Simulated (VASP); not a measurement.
## Ag: single point with PBE

Ag:

```
CELL_PARAMETERS angstrom
2.93000 0.00000 0.00000
-1.46500 2.53745 0.00000
0.00000 0.00000 4.79000
ATOMIC_POSITIONS crystal
Ag 0.33333 0.66667 0.25000
Ag 0.66667 0.33333 0.75000
```

This isn't the form of Ag at room conditions, which is fcc.

```
Program                : VASP 6.6.1
Task                   : single point
Functional             : PBE
Potentials or basis    : VASP PAW PBE potentials, release 64 (Ag)
Cutoff                 : 520 eV
k mesh                 : 18 × 18 × 10
Occupations            : gaussian, width 0.15 eV
Spin                   : no spin polarisation
Dipole correction      : no
Further INCAR settings : ALGO = Fast; EDIFF = 1e-06; NBANDS = 18
```

```yaml
Pressure: 0.4 GPa
Band_gap_on_the_k_mesh: zero (bands 11 and 12 overlap by 7.36 eV)
```

Stress tensor (GPa, compression positive):
```
0.34 0.00 0.00
0.00 0.34 0.00
0.00 0.00 0.47
```

Levels at points of the mesh, in eV from the Fermi level:
```csv
k point,band 8,band 9,band 10,band 11,band 12,band 13,band 14,band 15
"(0.00, 0.00, 0.00)",-4.02,-4.02,-3.08,-3.08,-0.28,3.35,15.54,17.39
"(0.50, 0.00, 0.00)",-2.96,-2.91,-2.83,0.13,1.46,6.70,6.97,9.02
"(0.00, 0.00, 0.50)",-4.38,-3.37,-3.37,-3.37,-3.37,10.81,10.81,15.89
"(0.50, 0.00, 0.50)",-3.12,-2.88,-2.88,0.82,0.82,4.35,4.35,13.29
```

Run time: 100 s on 1 thread of Intel(R) Xeon(R) Platinum 8259CL CPU @ 2.50GHz (Skylake/Cascade Lake) (shared host), peak memory 0.24 GiB.
